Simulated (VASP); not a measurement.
# Y (P6/mmm) in VASP: single point with r2SCAN

Aim: the single point of Y with r2SCAN.

Program: VASP 6.6.1. These are calculated values, not measurements. Logs are shortened: lines on timing, memory, paths and dates and some standing lists are left out, and cuts for length are marked.

## Step 1: The cell of the first run

Symmetry: P6/mmm, No. 191, hexagonal system. The conventional cell has a = 5.669 Å, b = 5.669 Å, c = 3.564 Å, α = 90.00°, β = 90.00°, γ = 120.00°. Y (site symmetry 6/mmm) has 14 Y at 3.56 to 3.73 Å within 4.7 Å. Y (site symmetry -6m2) has 11 Y at 3.27 to 3.73 Å within 4.3 Å.

This isn't the form of Y at room conditions, which is hcp.

## Step 2: Single point, r2SCAN

Contents of POSCAR:

```
Y
1.0
    5.6691706632      0.0000000000      0.0000000000
   -2.8345853316      4.9096458127      0.0000000000
    0.0000000000      0.0000000000      3.5640005818
Y
3
Direct
    0.0000000000      0.0000000000      0.0000000000
    0.3333333333      0.6666666667      0.5000000000
    0.6666666667      0.3333333333      0.5000000000
```

Contents of INCAR.step1:

```
PREC = Accurate
ENCUT = 520
ISMEAR = 0
SIGMA = 0.1
LREAL = False
LASPH = True
NELM = 60
NBANDS = 24
GGA = PE
ALGO = Normal
EDIFF = 1E-4
LWAVE = True
LCHARG = False
```

Contents of INCAR.step2:

```
PREC = Accurate
ENCUT = 520
EDIFF = 1E-6
ISMEAR = 0
SIGMA = 0.1
LREAL = False
LASPH = True
NELM = 60
ALGO = Normal
ISIF = 2
LWAVE = False
LCHARG = False
METAGGA = R2SCAN
LMIXTAU = True
NBANDS = 24
ISTART = 1
```

Contents of KPOINTS:

```
regular mesh
0
Gamma
  9 9 14
```

Potentials or basis: VASP PAW PBE potentials, release 64 (Y_sv).

Started as:

```console
$ cat potpaw_PBE.64/Y_sv/POTCAR > POTCAR
$ cp INCAR.step1 INCAR
$ mpirun -np 1 vasp_std > vasp.out
$ cp INCAR.step2 INCAR
$ mpirun -np 1 vasp_std > vasp.out
```

OUTCAR:

```text
PREC = Accurate
   ENCUT = 520
   EDIFF = 1E-6
   ISMEAR = 0
   LREAL = False
   LASPH = True
   NELM = 60
   ISIF = 2
   METAGGA = R2SCAN
   ISTART = 1

 ion  position               nearest neighbor table
   1  0.000  0.000  0.000-   2 3.73   3 3.73   2 3.73   3 3.73   2 3.73   2 3.73   3 3.73   3 3.73
                             3 3.73   3 3.73   2 3.73   2 3.73
   2  0.333  0.667  0.500-   3 3.27   3 3.27   3 3.27   1 3.73   1 3.73   1 3.73   1 3.73   1 3.73
                             1 3.73
   3  0.667  0.333  0.500-   2 3.27   2 3.27   2 3.27   1 3.73   1 3.73   1 3.73   1 3.73   1 3.73
                             1 3.73

  LATTYP: Found a hexagonal cell.
 ALAT       =     5.6691706632
 C/A-ratio  =     0.6286634842

  Lattice vectors:

 A1 = (   5.6691706632,   0.0000000000,   0.0000000000)
 A2 = (  -2.8345853316,   4.9096458127,   0.0000000000)
 A3 = (   0.0000000000,   0.0000000000,   3.5640005818)

Analysis of symmetry for initial positions (statically):
=====================================================================
 Subroutine PRICEL returns:
 Original cell was already a primitive cell.

 Routine SETGRP: Setting up the symmetry group for a
 hexagonal supercell.

 Subroutine GETGRP returns: Found 24 space group operations
 (whereof 24 operations were pure point group operations)
 out of a pool of 24 trial point group operations.

The static configuration has the point symmetry D_6h.

Analysis of symmetry for dynamics (positions and initial velocities):
=====================================================================
 Subroutine PRICEL returns:
 Original cell was already a primitive cell.

 Routine SETGRP: Setting up the symmetry group for a
 hexagonal supercell.

 Subroutine GETGRP returns: Found 24 space group operations
 (whereof 24 operations were pure point group operations)
 out of a pool of 24 trial point group operations.

The dynamic configuration has the point symmetry D_6h.

 Subroutine INISYM returns: Found 24 space group operations
 (whereof 24 operations are pure point group operations),
 and found     1 'primitive' translations

----------------------------------------------------------------------------------------

                                     Primitive cell

  volume of cell :      99.1990

  direct lattice vectors                    reciprocal lattice vectors
     5.669170663  0.000000000  0.000000000     0.176392644  0.101840340  0.000000000
    -2.834585332  4.909645813  0.000000000     0.000000000  0.203680680  0.000000000
     0.000000000  0.000000000  3.564000582     0.000000000  0.000000000  0.280583568

  length of vectors
     5.669170663  5.669170663  3.564000582     0.203680680  0.203680680  0.280583568

  position of ions in fractional coordinates (direct lattice)
     0.000000000  0.000000000  0.000000000
     0.333333333  0.666666667  0.500000000
     0.666666667  0.333333333  0.500000000

  ion indices of the primitive-cell ions
   primitive index   ion index
                 1           1
                 2           2
                 3           3

----------------------------------------------------------------------------------------

 KPOINTS: regular mesh

Automatic generation of k-mesh.
 Grid dimensions read from file:
 generate k-points for:    9    9   14

 Generating k-lattice:

  Cartesian coordinates                     Fractional coordinates (reciprocal lattice)
     0.019599183  0.011315593  0.000000000     0.111111111  0.000000000  0.000000000
     0.000000000  0.022631187  0.000000000     0.000000000  0.111111111  0.000000000
     0.000000000  0.000000000  0.020041683     0.000000000  0.000000000  0.071428571

  Length of vectors
     0.022631187  0.022631187  0.020041683

  Shift w.r.t. Gamma in fractional coordinates (k-lattice)
     0.000000000  0.000000000  0.000000000

 Subroutine IBZKPT returns following result:
 ===========================================

 Found     96 irreducible k-points:

 Following reciprocal coordinates:
            Coordinates               Weight
  0.000000  0.000000  0.000000      1.000000
  0.111111 -0.000000  0.000000      6.000000
  0.222222 -0.000000  0.000000      6.000000
  0.333333 -0.000000  0.000000      6.000000
  0.444444 -0.000000  0.000000      6.000000
  0.111111  0.111111  0.000000      6.000000
[... 16 lines left out ...]
  0.333333  0.222222  0.071429     24.000000
  0.333333  0.333333  0.071429      4.000000
 [... further k-points ...]
   k-points           NKPTS =     96   k-points in BZ     NKDIM =     96   number of bands    NBANDS=     24
   number of dos      NEDOS =    301   number of ions     NIONS =      3
   total plane-waves  NPLWV =  49392
   dimension x,y,z NGX =    42 NGY =   42 NGZ =   28
   dimension x,y,z NGXF=    84 NGYF=   84 NGZF=   56
   ions per type =               3
   NGX,Y,Z   is equivalent  to a cutoff of  12.32, 12.32, 13.06 a.u.
   NGXF,Y,Z  is equivalent  to a cutoff of  24.63, 24.63, 26.12 a.u.
 SYSTEM =  unknown system
   PREC   = accura    normal or accurate (medium, high low for compatibility)
   ISTART =      1    job   : 0-new  1-cont  2-samecut
   ICHARG =      0    charge: 1-file 2-atom 10-const
   ISPIN  =      1    spin polarized calculation?
   LNONCOLLINEAR =      F non collinear calculations
   LSORBIT =      F    spin-orbit coupling
   LASPH  =      T    aspherical Exc in radial PAW
   ENCUT  =  520.0 eV  38.22 Ry    6.18 a.u.  10.54 10.54  6.63*2*pi/ulx,y,z
   NELM   =     60;   NELMIN=  2; NELMDL=  0     # of ELM steps
   EDIFF  = 0.1E-05   stopping-criterion for ELM
   LREAL  =      F    real-space projection
   EDIFFG = 0.1E-04   stopping-criterion for IOM
   NSW    =      0    number of steps for IOM
   IBRION =     -1    ionic relax: 0-MD 1-quasi-New 2-CG
   NFREE  =      0    steps in history (QN), initial steepest desc. (CG)
   ISIF   =      2    stress and relaxation
   ISYM   =      2    0-nonsym 1-usesym 2-fastsym
   POTIM  = 0.5000    time-step for ionic-motion
   TEBEG  =    0.0;   TEEND  =   0.0 temperature during run
   PSTRESS=    0.0 pullay stress
   NELECT =      33.0000    total number of electrons
   NUPDOWN=      -1.0000    fix difference up-down
   EMIN   =  10.00;   EMAX   =-10.00  energy-range for DOS
   EFERMI =   0.00;   METHOD = LEGACY
   ISMEAR =     0;   SIGMA  =   0.10  broadening in eV -4-tet -1-fermi 0-gaus
   EFERMI_NEDOS =   21; number of points for ismear=-14 and -15
   IALGO  =     38    algorithm
   IMIX   =      4    mixing-type and parameters
     AMIX     =   0.40;   BMIX     =  1.00
     AMIX_MAG =   1.60;   BMIX_MAG =  1.00
  volume/ion in A,a.u.               =      33.07       223.14
  Fermi-wavevector in a.u.,A,eV,Ry     =   1.134341  2.143594 17.507020  1.286730
  Thomas-Fermi vector in A             =   2.271045
   LORBIT       =      0    0 simple, 1 ext, 2 COOP (PROOUT), +10 PAW based schemes
   METAGGA = R2SCAN    functional components
   LHFCALC =     F    Hartree Fock is set to
   AEXX    =    0.0000 exact exchange contribution
   IVDW    =     0    specifies the selected vdW correction
   LEPSILON=     F    determine dielectric tensor
   LRPA    =     F    only Hartree local field effects (RPA)
 non-spin polarized calculation
 Gauss-broadening in eV      SIGMA  =   0.10
  energy-cutoff  :      520.00
  volume of cell :       99.20
 maximum number of plane-waves:      2713
 NGX is ok and might be reduce to    42

 number of electron      32.9999998 magnetization

 Free energy of the ion-electron system (eV)
  ---------------------------------------------------
  ext. energy  EPLUGINS =         0.00000000
  ---------------------------------------------------
  free energy    TOTEN  =       -60.67807909 eV

  energy without entropy =      -60.64881531  energy(sigma->0) =      -60.66344720

 E-fermi :   2.9423     XC(G=0): -10.0367

 val. band max:        2.9328016705   @ k =   0.0000   0.0000   0.0000
 cond. band min:       2.9452248430   @ k =   0.4444   0.1111   0.5000
 fundamental gap:      0.0124231725
 Fermi energy:         2.9422645714

 k-point     1 :       0.0000    0.0000    0.0000
  band No.  band energies     occupation
      1     -41.2955      2.00000
      2     -41.1904      2.00000
      3     -41.1093      2.00000
      4     -20.8338      2.00000
      5     -20.8338      2.00000
      6     -20.5738      2.00000
[... 16 lines left out ...]
     23       5.9552      0.00000
     24       5.9553      0.00000

 k-point     2 :       0.1111   -0.0000    0.0000
  band No.  band energies     occupation
      1     -41.2924      2.00000
      2     -41.1931      2.00000
      3     -41.1098      2.00000
      4     -20.8505      2.00000
      5     -20.8357      2.00000
      6     -20.5521      2.00000
[... 16 lines left out ...]
     23       5.7030      0.00000
     24       5.7416      0.00000

 k-point     3 :       0.2222   -0.0000    0.0000
  band No.  band energies     occupation
      1     -41.2837      2.00000
      2     -41.2007      2.00000
      3     -41.1110      2.00000
      4     -20.8852      2.00000
      5     -20.8275      2.00000
      6     -20.5025      2.00000
[... 16 lines left out ...]
     23       5.5657      0.00000
     24       6.0554      0.00000
[... 514 lines left out ...]
 k-point    23 :       0.3333    0.2222    0.0714
  band No.  band energies     occupation
      1     -41.2511      2.00000
      2     -41.2282      2.00000
      3     -41.1130      2.00000
      4     -20.9041      2.00000
      5     -20.7440      2.00000
      6     -20.6119      2.00000
[... 16 lines left out ...]
     23       5.6215      0.00000
     24       6.0136      0.00000

 k-point    24 :       0.3333    0.3333    0.0714
  band No.  band energies     occupation
      1     -41.2394      2.00000
      2     -41.2394      2.00000
      3     -41.1134      2.00000
      4     -20.8964      2.00000
      5     -20.6909      2.00000
      6     -20.6909      2.00000
[... 16 lines left out ...]
     23       5.5124      0.00000
     24       5.7300      0.00000

 [... further k-points ...]

------------------------ aborting loop because EDIFF is reached ----------------------------------------

  FORCE on cell =-STRESS in cart. coord.  units (eV):
  Direction    XX          YY          ZZ          XY          YZ          ZX
  --------------------------------------------------------------------------------------
  -------------------------------------------------------------------------------------
  Total        0.0434900      0.0434900      0.0181983      0.0000000      0.0000000      0.0000000
  in kB        0.7024125      0.7024125      0.2939226      0.0000000      0.0000000      0.0000000
  external PRESSURE =       0.5662492 kB  Pullay stress =       0.0000000 kB

 VOLUME and BASIS-vectors are now :
 -----------------------------------------------------------------------------
  energy-cutoff  :      520.00
  volume of cell :       99.20
      direct lattice vectors                 reciprocal lattice vectors
     5.669170663  0.000000000  0.000000000     0.176392644  0.101840340  0.000000000
    -2.834585332  4.909645813  0.000000000     0.000000000  0.203680680  0.000000000
     0.000000000  0.000000000  3.564000582     0.000000000  0.000000000  0.280583568

 POSITION                                       TOTAL-FORCE (eV/Angst)
 -----------------------------------------------------------------------------------
      0.00000      0.00000      0.00000        -0.000000      0.000000     -0.000000
     -0.00000      3.27310      1.78200        -0.000000      0.000000     -0.000000
      2.83459      1.63655      1.78200         0.000000      0.000000      0.000000
 -----------------------------------------------------------------------------------
    total drift:                               -0.000000      0.000000     -0.000000

  FREE ENERGIE OF THE ION-ELECTRON SYSTEM (eV)
  ---------------------------------------------------
  free  energy   TOTEN  =       -60.6780790908 eV

  energy  without entropy=      -60.6488153114  energy(sigma->0) =      -60.66344720
```

Wall time 9.4 min (1 thread of Intel Xeon Platinum 8375C at 2.90GHz (Ice Lake), shared host); peak memory 0.36 GiB.

Results:

- Free energy: -60.6781 eV
- Pressure: 0.1 GPa
- Band gap on the k mesh: zero (an odd number of electrons rules out a gap without spin polarisation)

Caveat: the PAW data sets were made with another functional, which shifts forces and pressure a little.
